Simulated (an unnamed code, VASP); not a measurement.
## One calculation of Co, two programs

File INCAR:

```
PREC = Accurate ; ENCUT = 520
EDIFF = 1E-6 ; ISMEAR = -1
SIGMA = 0.3 ; LREAL = F
LASPH = T ; NELM = 150
ALGO = Normal ; ISIF = 2
LWAVE = F ; LCHARG = F
ISPIN = 2 ; MAGMOM = 3.2 3.2
LORBIT = 11 ; LMAXMIX = 4
GGA = RE ; NBANDS = 20
```

KPOINTS

```
Automatic mesh
0
Gamma
  13 13 7
```

File POSCAR:

```
Co
1.0
    2.4863284155      0.0000000000      0.0000000000
   -1.2431642078      2.1532234734      0.0000000000
    0.0000000000      0.0000000000      4.0356975426
Co
2
Direct
    0.3333333333      0.6666666667      0.2500000000
    0.6666666667      0.3333333333      0.7500000000
```

Input for the unnamed code:

```yaml
crystal:
  lattice:
    - [2.4863284155368874, 0.0, 0.0]
    - [-1.2431642077684437, 2.1532234733758937, 0.0]
    - [0.0, 0.0, 4.035697542631242]
  atoms:
    - { symbol: Co, position: [0.3333333333333333, 0.6666666666666666, 0.25], spin: 3.2 }
    - { symbol: Co, position: [0.6666666666666666, 0.3333333333333333, 0.75], spin: 3.2 }
basis:
  ecutwfc: 630.0
  xc_grid: 3
kpoints:
  mp_grid:
    grid: [13, 13, 7]
hamiltonian:
  xc: revpbe
magnetization:
  spin_polarized: true
scf:
  n_extra_bands: 12
  occupations:
    method: fermi_dirac
    width: 0.3
```

Alike in both runs: task single point; functional revPBE; k mesh 13 × 13 × 7; occupations fermi-dirac, width 0.3 eV; collinear spin.

|  | VASP | unnamed code |
| --- | --- | --- |
| version | VASP 6.6.1 | unnamed code |
| potentials or method | VASP PAW PBE potentials, release 64 (Co), cutoff 520 eV | plane waves, PAW |
| valence electrons in the cell | 18 | 34 |

|  | VASP | unnamed code | unnamed code less VASP |
| --- | --- | --- | --- |
| net moment per atom (μB) | 1.40 | 1.41 | +0.010 |
| size of the moment on the site where the two differ most (μB) | 1.42 | 1.48 | +0.057 |

VASP's potentials were made for PBE, not for revPBE. Site moments also hang on the region over which each program counts them. The functional is the same, so the differences come from potentials, cutoffs and numerics. VASP's potentials hold 18 valence electrons a cell and the unnamed code's 34, so a difference there can come from the potentials and not from the codes. The unnamed code's warnings: given moment on shells.
